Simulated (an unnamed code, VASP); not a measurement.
**RuIF: VASP beside the unnamed code**

INCAR

```
ALGO     = Normal         # electronic algorithm
DIPOL    = 0.5 0.5 0.300
EDIFF    = 1E-6           # SCF threshold, eV
ENCUT    = 520            # plane-wave cutoff, eV
IDIPOL   = 3            
ISIF     = 2              # what is computed and relaxed
ISMEAR   = 0              # smearing method
LASPH    = True           # aspherical terms in the spheres
LCHARG   = False          # write CHGCAR
LDIPOL   = True         
LREAL    = False          # projectors in reciprocal space
LWAVE    = False          # write WAVECAR
NBANDS   = 21             # bands
NELM     = 80             # most SCF steps
PREC     = Accurate       # precision mode
SIGMA    = 0.01           # smearing width, eV
```

KPOINTS

```
k-points
0
Gamma
  12 12 1
```

The input POSCAR:

```
RuIF
1.0
    3.6367727930      0.0000000000      0.0000000000
   -1.8183863965      3.1495376266      0.0000000000
    0.0000000000      0.0000000000     30.0073011232
Ru F I
1 1 1
Direct
    0.3333333333      0.6666666667      0.3002047089
    0.6666666667      0.3333333333      0.3444501701
    0.6666666667      0.3333333333      0.2551261406
```

Input for the unnamed code:

```yaml
crystal:
  lattice:
    - [3.636772793, 0.0, 0.0]
    - [-1.8183863965, 3.1495376266, 0.0]
    - [0.0, 0.0, 30.0073011232]
  atoms:
    - { symbol: Ru, position: [0.3333333333, 0.6666666667, 0.3002047089] }
    - { symbol: F, position: [0.6666666667, 0.3333333333, 0.3444501701] }
    - { symbol: I, position: [0.6666666667, 0.3333333333, 0.2551261406] }
  periodic: [true, true, false]
kpoints:
  mp_grid: { grid: [12, 12, 1] }
  band_path:
    path:
      - [0.0, 0.0, 0.0]
      - [0.5, 0.0, 0.0]
      - [0.3333333333, 0.3333333333, 0.0]
      - [0.15625, 0.416667, 0.0]
      - [0.0, 0.401042, 0.0]
      - [0.0833333333, 0.3333333333, 0.0]
    npoints: 1
hamiltonian:
  xc: lda
scf:
  occupations: { method: fixed }
  n_extra_bands: 4
output:
  forces: true
  stress: true
  eigenvalues: true
```

Alike in both runs: task single point; functional LDA; k mesh 12 × 12 × 1; no spin polarisation.

|  | VASP | unnamed code |
| --- | --- | --- |
| version | VASP 6.6.1 | unnamed code |
| potentials or method | VASP PAW LDA potentials, release 64 (Ru_pv, F, I) | plane waves, PAW |
| plane-wave cutoff (eV) | 520 | 420 |
| occupations | gaussian, width 0.01 eV | fixed |
| valence electrons in the cell | 28 | 40 |

```csv
,VASP,unnamed code,unnamed code less VASP
gap on the k mesh at the Fermi level (eV),0.75,0.75,+0.001
rms of the force components (eV/Å),0.285,0.282,-0.0030
```

LDA's correlation is that of Perdew and Zunger in VASP and of Perdew and Wang (1992) in the unnamed code. Atom by atom the forces differ by 0.006 eV/Å (rms over components). VASP's potentials hold 28 valence electrons a cell and the unnamed code's 40, so a difference there can come from the potentials and not from the codes.

Spin-orbit coupling is off throughout.

How long it took:

- unnamed code: 5.2 s of wall time on 4 threads of an Arm Neoverse V2, started by `dft run input.yaml --threads 4 --pin off --max-ram 5529MiB --backend cpu --events-out ev --progress --plain --runs-dir out`.

Each run was timed once on a host shared with other jobs, which can slow it. A time includes anything else that the run computed. The unnamed code was a development build. These times show the scale of the cost.
